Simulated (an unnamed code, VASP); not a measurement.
This is a calculation of As for the unnamed code.

input.yaml

```yaml
crystal:
  lattice:
    - [1.8932528703, 1.0930700543, 3.5373346065]
    - [-1.8932528703, 1.0930700543, 3.5373346065]
    - [0.0, -2.1861401086, 3.5373346065]
  atoms:
    - { symbol: As, position: [0.226, 0.226, 0.226] }
    - { symbol: As, position: [0.774, 0.774, 0.774] }
hamiltonian:
  xc: pbe0
  pseudopotentials: { kind: paw }
kpoints:
  mp_grid: { grid: [4, 4, 4] }
scf:
  occupations: { method: fermi_dirac, width: 0.05 }
output:
  forces: true
  stress: true
  eigenvalues: true
```

Potentials or basis: unnamed-code PAW.

Launch:

```sh
$ dft run input.yaml --threads 2 --pin off --max-ram 5632MiB --backend cpu --events-out ev --progress --plain --runs-dir out
```

**Question.** Translate it to VASP 6.6.1. Potentials there: VASP PAW PBE potentials, release 64 (As_d).

**Answer.** As run (the cutoff follows the program's own potentials):

Contents of POSCAR:

```
As
1.0
    1.8932528703      1.0930700543      3.5373346065
   -1.8932528703      1.0930700543      3.5373346065
    0.0000000000     -2.1861401086      3.5373346065
As
2
Direct
    0.2260000000      0.2260000000      0.2260000000
    0.7740000000      0.7740000000      0.7740000000
```

INCAR.step1

```
SYSTEM = As
PREC = Accurate
ENCUT = 400
EDIFF = 1E-5
ISMEAR = -1
SIGMA = 0.05
LREAL = .False.
LASPH = .True.
NELM = 120
ALGO = Normal
ISIF = 2
LWAVE = .True.
LCHARG = .False.
GGA = PE
NBANDS = 22
GGA_COMPAT = .False.
```

Contents of INCAR.step2:

```
SYSTEM = As
PREC = Accurate
ENCUT = 400
EDIFF = 1E-6
ISMEAR = -1
SIGMA = 0.05
LREAL = .False.
LASPH = .True.
NELM = 120
ALGO = Normal
ISIF = 2
LWAVE = .False.
LCHARG = .False.
GGA = PE
LHFCALC = .True.
AEXX = 0.25
PRECFOCK = Normal
ISTART = 1
NBANDS = 22
GGA_COMPAT = .False.
```

The input KPOINTS:

```
Automatic mesh
0
Gamma
  4 4 4
  0 0 0
```

Potentials or basis: VASP PAW PBE potentials, release 64 (As_d).

Command:

```console
$ cat potpaw_PBE.64/As_d/POTCAR > POTCAR
$ cp INCAR.step1 INCAR
$ mpirun -np 1 vasp_std > vasp.out
$ cp INCAR.step2 INCAR
$ mpirun -np 1 vasp_std > vasp.out
```

Both were run:

|  | VASP | unnamed code | unnamed code less VASP |
| --- | --- | --- | --- |
| gap on the k mesh at the Fermi level (eV) | 1.08 | 0.97 | -0.112 |
| least direct gap on the mesh (eV) | 1.16 | 1.09 | -0.069 |
| rms of the force components (eV/Å) | 0.179 | 0.194 | +0.0149 |

Atom by atom the forces differ by 0.015 eV/Å (rms over components).

The k mesh is coarse, so the values compare programs but aren't converged.

Run times:

|  | unnamed code | VASP |
| --- | --- | --- |
| wall time | 9.7 s | not given |
| run on | 2 threads | 1 core |
| processor | Arm Neoverse V1 | AMD EPYC 9R45 (Zen 5) |
| launch command | `dft run input.yaml --threads 2 --pin off --max-ram 5632MiB --backend cpu --events-out ev --progress --plain --runs-dir out` | `mpirun -np 1 vasp_std > vasp.out` |

Each time is that of a single run on a shared host, so it is rough. A run may also have computed things that aren't shown. The unnamed code was a development build. These times show the scale of the cost.
